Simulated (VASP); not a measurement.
# EuS3 (P4/mmm) in VASP: further runs

Runs on EuS3. Level: PBE. Tasks: single point, relaxation of cell and atoms.

Everything below comes from runs of VASP 6.6.1. Logs are shortened: lines on timing, memory, paths and dates and some standing lists are left out, and cuts for length are marked.

### 1 The cell of the first run

It takes space group P4/mmm (No. 123, tetragonal). The conventional cell has a = 4.264 Å, b = 4.264 Å, c = 4.301 Å, α = 90.00°, β = 90.00°, γ = 90.00°. Within 4.0 Å of Eu (site symmetry 4/mmm) lie 12 S at 3.01 to 3.03 Å. S (site symmetry mmm) has 8 S at 3.01 to 3.03 Å and 4 Eu at 3.03 Å within 4.0 Å. Within 4.0 Å of S (site symmetry 4/mmm) lie 4 Eu at 3.01 Å and 8 S at 3.03 Å.

### 2 Single point, PBE, collinear spin, ferromagnetic start

Input file INCAR:

```
SYSTEM = EuS3
PREC = Accurate
ENCUT = 520
EDIFF = 1E-7
ISMEAR = 0
SIGMA = 0.1
LREAL = .FALSE.
LASPH = .TRUE.
NELM = 150
ALGO = Normal
ISIF = 2
LWAVE = .FALSE.
LCHARG = .TRUE.
ISPIN = 2
MAGMOM = 7 0 0 0
LORBIT = 11
LMAXMIX = 6
GGA = PE
LELF = .TRUE.
LVHAR = .TRUE.
NBANDS = 30
```

Input file KPOINTS:

```
Automatic mesh
0
G
  4 4 4
  0 0 0
```

Input file POSCAR:

```
EuS3
1.0
    4.2637927418      0.0000000000      0.0000000000
    0.0000000000      4.2637927418      0.0000000000
    0.0000000000      0.0000000000      4.3010455341
Eu S
1 3
Direct
    0.0000000000      0.0000000000      0.0000000000
    0.0000000000      0.5000000000      0.5000000000
    0.5000000000      0.0000000000      0.5000000000
    0.5000000000      0.5000000000      0.0000000000
```

Potentials or basis: VASP PAW PBE potentials, release 64 (Eu, S).

On the command line:

```
$ cat potpaw_PBE.64/Eu/POTCAR potpaw_PBE.64/S/POTCAR > POTCAR
$ mpirun -np 1 vasp_std > vasp.out
```

OUTCAR:

```text
SYSTEM = EuS3
   PREC = Accurate
   ENCUT = 520
   EDIFF = 1E-7
   ISMEAR = 0
   LREAL = .FALSE.
   LASPH = .TRUE.
   NELM = 150
   ISIF = 2
   ISPIN = 2
   LORBIT = 11
   GGA = PE

 ion  position               nearest neighbor table
   1  0.000  0.000  0.000-   4 3.01   4 3.01   4 3.01   4 3.01   3 3.03   2 3.03   3 3.03   2 3.03
                             3 3.03   2 3.03   3 3.03   2 3.03
   2  0.000  0.500  0.500-   1 3.03   1 3.03   1 3.03   1 3.03
   3  0.500  0.000  0.500-   1 3.03   1 3.03   1 3.03   1 3.03
   4  0.500  0.500  0.000-   1 3.01   1 3.01   1 3.01   1 3.01

  LATTYP: Found a simple tetragonal cell.
 ALAT       =     4.2637927418
 C/A-ratio  =     1.0087370082

  Lattice vectors:

 A1 = (   4.2637927418,   0.0000000000,   0.0000000000)
 A2 = (   0.0000000000,   4.2637927418,   0.0000000000)
 A3 = (   0.0000000000,   0.0000000000,   4.3010455341)

Analysis of symmetry for initial positions (statically):
=====================================================================
 Subroutine PRICEL returns:
 Original cell was already a primitive cell.

 Routine SETGRP: Setting up the symmetry group for a
 simple tetragonal supercell.

 Subroutine GETGRP returns: Found 16 space group operations
 (whereof 16 operations were pure point group operations)
 out of a pool of 16 trial point group operations.

The static configuration has the point symmetry D_4h.

Analysis of symmetry for dynamics (positions and initial velocities):
=====================================================================
 Subroutine PRICEL returns:
 Original cell was already a primitive cell.

 Routine SETGRP: Setting up the symmetry group for a
 simple tetragonal supercell.

 Subroutine GETGRP returns: Found 16 space group operations
 (whereof 16 operations were pure point group operations)
 out of a pool of 16 trial point group operations.

The dynamic configuration has the point symmetry D_4h.

Analysis of structural, dynamic, and magnetic symmetry:
=====================================================================
 Subroutine PRICEL returns:
 Original cell was already a primitive cell.

 Routine SETGRP: Setting up the symmetry group for a
 simple tetragonal supercell.

 Subroutine GETGRP returns: Found 16 space group operations
 (whereof 16 operations were pure point group operations)
 out of a pool of 16 trial point group operations.

The overall configuration has the point symmetry D_4h.

 Subroutine INISYM returns: Found 16 space group operations
 (whereof 16 operations are pure point group operations),
 and found     1 'primitive' translations

----------------------------------------------------------------------------------------

                                     Primitive cell

  volume of cell :      78.1927

  direct lattice vectors                    reciprocal lattice vectors
     4.263792742  0.000000000  0.000000000     0.234532976  0.000000000  0.000000000
     0.000000000  4.263792742  0.000000000     0.000000000  0.234532976  0.000000000
     0.000000000  0.000000000  4.301045534     0.000000000  0.000000000  0.232501607

  length of vectors
     4.263792742  4.263792742  4.301045534     0.234532976  0.234532976  0.232501607

  position of ions in fractional coordinates (direct lattice)
     0.000000000  0.000000000  0.000000000
     0.000000000  0.500000000  0.500000000
     0.500000000  0.000000000  0.500000000
     0.500000000  0.500000000  0.000000000

  ion indices of the primitive-cell ions
   primitive index   ion index
                 1           1
                 2           2
                 3           3
                 4           4

----------------------------------------------------------------------------------------

 KPOINTS: Automatic mesh

Automatic generation of k-mesh.
 Grid dimensions read from file:
 generate k-points for:    4    4    4

 Generating k-lattice:

  Cartesian coordinates                     Fractional coordinates (reciprocal lattice)
     0.058633244  0.000000000  0.000000000     0.250000000  0.000000000  0.000000000
     0.000000000  0.058633244  0.000000000     0.000000000  0.250000000  0.000000000
     0.000000000  0.000000000  0.058125402     0.000000000  0.000000000  0.250000000

  Length of vectors
     0.058633244  0.058633244  0.058125402

  Shift w.r.t. Gamma in fractional coordinates (k-lattice)
     0.000000000  0.000000000  0.000000000

 Subroutine IBZKPT returns following result:
 ===========================================

 Found     18 irreducible k-points:

 Following reciprocal coordinates:
            Coordinates               Weight
  0.000000  0.000000  0.000000      1.000000
  0.250000  0.000000  0.000000      4.000000
  0.500000  0.000000  0.000000      2.000000
  0.250000  0.250000  0.000000      4.000000
  0.500000  0.250000  0.000000      4.000000
  0.500000  0.500000  0.000000      1.000000
[... 10 lines left out ...]
  0.500000  0.250000  0.500000      4.000000
  0.500000  0.500000  0.500000      1.000000
   k-points           NKPTS =     18   k-points in BZ     NKDIM =     18   number of bands    NBANDS=     30
   number of dos      NEDOS =    301   number of ions     NIONS =      4
   total plane-waves  NPLWV =  32768
   dimension x,y,z NGX =    32 NGY =   32 NGZ =   32
   dimension x,y,z NGXF=    64 NGYF=   64 NGZF=   64
   ions per type =               1   3
   NGX,Y,Z   is equivalent  to a cutoff of  12.48, 12.48, 12.37 a.u.
   NGXF,Y,Z  is equivalent  to a cutoff of  24.95, 24.95, 24.74 a.u.
 SYSTEM =  EuS3
   PREC   = accura    normal or accurate (medium, high low for compatibility)
   ISTART =      0    job   : 0-new  1-cont  2-samecut
   ICHARG =      2    charge: 1-file 2-atom 10-const
   ISPIN  =      2    spin polarized calculation?
   LNONCOLLINEAR =      F non collinear calculations
   LSORBIT =      F    spin-orbit coupling
   LASPH  =      T    aspherical Exc in radial PAW
   ENCUT  =  520.0 eV  38.22 Ry    6.18 a.u.   7.93  7.93  8.00*2*pi/ulx,y,z
   NELM   =    150;   NELMIN=  2; NELMDL= -5     # of ELM steps
   EDIFF  = 0.1E-06   stopping-criterion for ELM
   LREAL  =      F    real-space projection
   EDIFFG = 0.1E-05   stopping-criterion for IOM
   NSW    =      0    number of steps for IOM
   IBRION =     -1    ionic relax: 0-MD 1-quasi-New 2-CG
   NFREE  =      0    steps in history (QN), initial steepest desc. (CG)
   ISIF   =      2    stress and relaxation
   ISYM   =      2    0-nonsym 1-usesym 2-fastsym
   POTIM  = 0.5000    time-step for ionic-motion
   TEBEG  =    0.0;   TEEND  =   0.0 temperature during run
   PSTRESS=    0.0 pullay stress
   NELECT =      35.0000    total number of electrons
   NUPDOWN=      -1.0000    fix difference up-down
   EMIN   =  10.00;   EMAX   =-10.00  energy-range for DOS
   EFERMI =   0.00;   METHOD = LEGACY
   ISMEAR =     0;   SIGMA  =   0.10  broadening in eV -4-tet -1-fermi 0-gaus
   EFERMI_NEDOS =   21; number of points for ismear=-14 and -15
   IALGO  =     38    algorithm
   IMIX   =      4    mixing-type and parameters
     AMIX     =   0.40;   BMIX     =  1.00
     AMIX_MAG =   1.60;   BMIX_MAG =  1.00
  volume/ion in A,a.u.               =      19.55       131.92
  Fermi-wavevector in a.u.,A,eV,Ry     =   1.252301  2.366506 21.337447  1.568258
  Thomas-Fermi vector in A             =   2.386208
   LORBIT       =     11    0 simple, 1 ext, 2 COOP (PROOUT), +10 PAW based schemes
   GGA     = PE    functional components
   LHFCALC =     F    Hartree Fock is set to
   AEXX    =    0.0000 exact exchange contribution
   IVDW    =     0    specifies the selected vdW correction
   LEPSILON=     F    determine dielectric tensor
   LRPA    =     F    only Hartree local field effects (RPA)
 spin polarized calculation
 Gauss-broadening in eV      SIGMA  =   0.10
  energy-cutoff  :      520.00
  volume of cell :       78.19
 maximum number of plane-waves:      2176
 NGX is ok and might be reduce to    32
   NGX = 15   NGY = 15   NGZ = 15

 number of electron      34.9999996 magnetization       6.2847863

 Free energy of the ion-electron system (eV)
  ---------------------------------------------------
  ext. energy  EPLUGINS =         0.00000000
  ---------------------------------------------------
  free energy    TOTEN  =       -26.06151802 eV

  energy without entropy =      -26.04197946  energy(sigma->0) =      -26.05174874

 E-fermi :   5.3419     XC(G=0): -10.7178

 val. band max:        5.3241936557   @ k =   0.5000   0.2500   0.0000
 cond. band min:       5.3525501188   @ k =   0.5000   0.0000   0.0000
 fundamental gap:      0.0283564631
 Fermi energy:         5.3418509130

 spin component 1

 k-point     1 :       0.0000    0.0000    0.0000
  band No.  band energies     occupation
      1     -35.7547      1.00000
      2     -14.4013      1.00000
      3     -14.3949      1.00000
      4     -14.3949      1.00000
      5      -9.1105      1.00000
      6      -5.8125      1.00000
[... 543 lines left out ...]
      6      -6.9427      1.00000
[... 21 lines left out ...]
     28      10.0968      0.00000
     29      10.1828      0.00000
 Fermi energy:         5.3418509130

 spin component 2

 k-point     1 :       0.0000    0.0000    0.0000
  band No.  band energies     occupation
      1     -32.8052      1.00000
      2     -12.3112      1.00000
      3     -12.3028      1.00000
      4     -12.3028      1.00000
      5      -9.1641      1.00000
      6      -5.9133      1.00000
[... 543 lines left out ...]
      6      -7.0358      1.00000
[... 21 lines left out ...]
     28      11.0196      0.00000
     29      11.1182      0.00000
 [bands above 29 left out]

------------------------ aborting loop because EDIFF is reached ----------------------------------------

  FORCE on cell =-STRESS in cart. coord.  units (eV):
  Direction    XX          YY          ZZ          XY          YZ          ZX
  --------------------------------------------------------------------------------------
  -------------------------------------------------------------------------------------
  Total       -0.1984174     -0.1984174     -0.0830605      0.0000000      0.0000000      0.0000000
  in kB       -4.0655950     -4.0655950     -1.7019189      0.0000000      0.0000000      0.0000000
  external PRESSURE =      -3.2777030 kB  Pullay stress =       0.0000000 kB

 VOLUME and BASIS-vectors are now :
 -----------------------------------------------------------------------------
  energy-cutoff  :      520.00
  volume of cell :       78.19
      direct lattice vectors                 reciprocal lattice vectors
     4.263792742  0.000000000  0.000000000     0.234532976  0.000000000  0.000000000
     0.000000000  4.263792742  0.000000000     0.000000000  0.234532976  0.000000000
     0.000000000  0.000000000  4.301045534     0.000000000  0.000000000  0.232501607

 POSITION                                       TOTAL-FORCE (eV/Angst)
 -----------------------------------------------------------------------------------
      0.00000      0.00000      0.00000         0.000000      0.000000      0.000000
      0.00000      2.13190      2.15052         0.000000      0.000000      0.000000
      2.13190      0.00000      2.15052         0.000000      0.000000      0.000000
      2.13190      2.13190      0.00000         0.000000      0.000000      0.000000
 -----------------------------------------------------------------------------------
    total drift:                                0.000000     -0.000000     -0.000000

  FREE ENERGIE OF THE ION-ELECTRON SYSTEM (eV)
  ---------------------------------------------------
  free  energy   TOTEN  =       -26.0615180244 eV

  energy  without entropy=      -26.0419794637  energy(sigma->0) =      -26.05174874

 total charge

# of ion       s       p       d       f       tot
--------------------------------------------------
    1        2.026   5.734   0.381   6.484  14.625
    2        1.398   2.197   0.000   0.000   3.595
    3        1.398   2.197   0.000   0.000   3.595
    4        1.396   2.205   0.000   0.000   3.601
--------------------------------------------------
tot          6.218  12.334   0.381   6.484  25.416

 magnetization (x)

# of ion       s       p       d       f       tot
--------------------------------------------------
    1       -0.014  -0.112   0.055   6.397   6.327
    2       -0.002  -0.073   0.000   0.000  -0.075
    3       -0.002  -0.073   0.000   0.000  -0.075
    4       -0.002  -0.069   0.000   0.000  -0.071
--------------------------------------------------
tot         -0.020  -0.327   0.055   6.397   6.106
```

Wall time 72 s (1 thread of Intel Xeon 6975P-C (Granite Rapids), shared host); peak memory 0.24 GiB.

What came out:

```yaml
Free_energy: -26.0615 eV
Pressure: -0.3 GPa
Net_moment: 6.28 μB per cell
Site_moments: Eu +6.33; S -0.07 μB
Valence_electrons_inside_the_program's_atomic_spheres: Eu 14.62; S 3.60
```

Levels at points of the mesh, in eV from the Fermi level:
Spin up:
```tsv
k point	band 19	band 20	band 21	band 22	band 23	band 24
(0.00, 0.00, 0.00)	0.16	0.16	1.03	1.04	1.04	1.89
(0.50, 0.00, 0.00)	-0.35	-0.20	-0.19	-0.02	0.03	3.25
(0.50, 0.50, 0.00)	-0.40	-0.23	-0.23	0.56	1.07	3.96
(0.00, 0.00, 0.50)	-0.35	-0.18	-0.18	0.07	0.07	3.25
(0.50, 0.00, 0.50)	-0.40	-0.24	-0.23	0.46	0.99	3.91
(0.50, 0.50, 0.50)	1.10	1.19	1.22	1.22	1.27	3.15
```
Spin down:
```csv
k point,band 10,band 11,band 12,band 13,band 14,band 15,band 16,band 17,band 18,band 19
"(0.00, 0.00, 0.00)",-4.37,-1.46,-1.46,-1.46,0.98,0.98,0.98,2.38,2.47,3.26
"(0.50, 0.00, 0.00)",-3.13,-2.92,-2.32,-2.30,-1.82,-0.04,0.01,3.94,4.02,4.12
"(0.50, 0.50, 0.00)",-3.07,-3.07,-2.31,-2.13,-2.13,0.50,1.04,4.12,4.12,4.15
"(0.00, 0.00, 0.50)",-3.08,-2.93,-2.28,-2.28,-1.81,0.04,0.04,3.95,4.03,4.13
"(0.50, 0.00, 0.50)",-3.05,-3.03,-2.29,-2.13,-2.13,0.41,0.97,4.10,4.11,4.14
"(0.50, 0.50, 0.50)",-4.33,-4.33,0.63,0.63,0.70,1.08,1.17,3.60,4.24,4.24
```

Caveat: the k points lie up to 0.37 Å⁻¹ apart; spin-orbit coupling is left out, which moves the levels of the heavy elements; a cell with one magnetic atom can't hold antiferromagnetic order, which such compounds often take; without U or exact exchange the f levels are misplaced, which can close gaps and shift moments and volumes. The state reached can hang on the start; a lower one may exist.

### 3 Single point, PBE, collinear spin, ferromagnetic start

This run uses another cell than the first one, of 20.97 Å³/atom, 1.073 times its volume.

Input file INCAR:

```
SYSTEM = EuS3
PREC = Accurate ; ENCUT = 520
EDIFF = 1E-6 ; ISMEAR = 0
SIGMA = 0.1 ; LREAL = .False.
LASPH = .True. ; NELM = 150
ALGO = Normal ; ISIF = 2
LWAVE = .False. ; LCHARG = .True.
ISPIN = 2 ; MAGMOM = 7 0 0 0
LORBIT = 11 ; LMAXMIX = 6
GGA = PE ; LELF = .True.
LVHAR = .True. ; NBANDS = 30
```

Input file KPOINTS:

```
Automatic mesh
0
Gamma
  4 4 4
  0 0 0
```

Input file POSCAR:

```
EuS3
1.0
    4.3694093900      0.0000000000      0.0000000000
    0.0000000000      4.3694093900      0.0000000000
    0.0000000000      0.0000000000      4.3927921000
Eu S
1 3
Direct
    0.0000000000      0.0000000000      0.0000000000
    0.0000000000      0.5000000000      0.5000000000
    0.5000000000      0.0000000000      0.5000000000
    0.5000000000      0.5000000000      0.0000000000
```

Potentials or basis: VASP PAW PBE potentials, release 64 (Eu, S).

On the command line:

```
$ cat potpaw_PBE.64/Eu/POTCAR potpaw_PBE.64/S/POTCAR > POTCAR
$ mpirun -np 1 vasp_std > vasp.out
```

Wall time 80 s (1 thread of Intel Xeon 6975P-C (Granite Rapids), shared host); peak memory 0.26 GiB.

The run converged. Its results:

* Free energy: -25.9767 eV
* Pressure: -4.4 GPa
* Net moment: 6.29 μB per cell
* Site moments: Eu +6.35; S -0.08 μB
* Valence electrons inside the program's atomic spheres: Eu 14.58; S 3.58

Stress tensor (GPa, compression positive):
```
-4.40  0.00  0.00
 0.00 -4.40  0.00
 0.00  0.00 -4.28
```

Levels at points of the mesh, in eV from the Fermi level:
Spin up:
```tsv
k point	band 19	band 20	band 21	band 22	band 23	band 24
(0.00, 0.00, 0.00)	0.13	0.13	0.91	0.91	0.91	2.04
(0.50, 0.00, 0.00)	-0.33	-0.19	-0.19	0.02	0.05	3.34
(0.50, 0.50, 0.00)	-0.37	-0.24	-0.24	0.50	0.95	3.94
(0.00, 0.00, 0.50)	-0.33	-0.19	-0.19	0.07	0.07	3.34
(0.50, 0.00, 0.50)	-0.37	-0.24	-0.23	0.44	0.91	3.91
(0.50, 0.50, 0.50)	1.00	1.05	1.08	1.08	1.11	3.13
```
Spin down:
| k point | band 12 | band 13 | band 14 | band 15 | band 16 | band 17 |
| --- | --- | --- | --- | --- | --- | --- |
| (0.00, 0.00, 0.00) | -1.33 | -1.33 | 0.85 | 0.85 | 0.85 | 2.53 |
| (0.50, 0.00, 0.00) | -2.13 | -2.12 | -1.68 | -0.02 | 0.01 | 4.05 |
| (0.50, 0.50, 0.00) | -2.05 | -2.03 | -2.03 | 0.42 | 0.91 | 4.19 |
| (0.00, 0.00, 0.50) | -2.11 | -2.11 | -1.67 | 0.03 | 0.03 | 4.05 |
| (0.50, 0.00, 0.50) | -2.04 | -2.03 | -2.03 | 0.37 | 0.87 | 4.18 |
| (0.50, 0.50, 0.50) | 0.56 | 0.56 | 0.60 | 0.97 | 1.01 | 3.57 |

Caveat: spin-orbit coupling is left out, which moves the levels of the heavy elements; a cell with one magnetic atom can't hold antiferromagnetic order, which such compounds often take; without U or exact exchange the f levels are misplaced, which can close gaps and shift moments and volumes. The state reached can hang on the start; a lower one may exist.

(Part 1 of 2 ends here.)
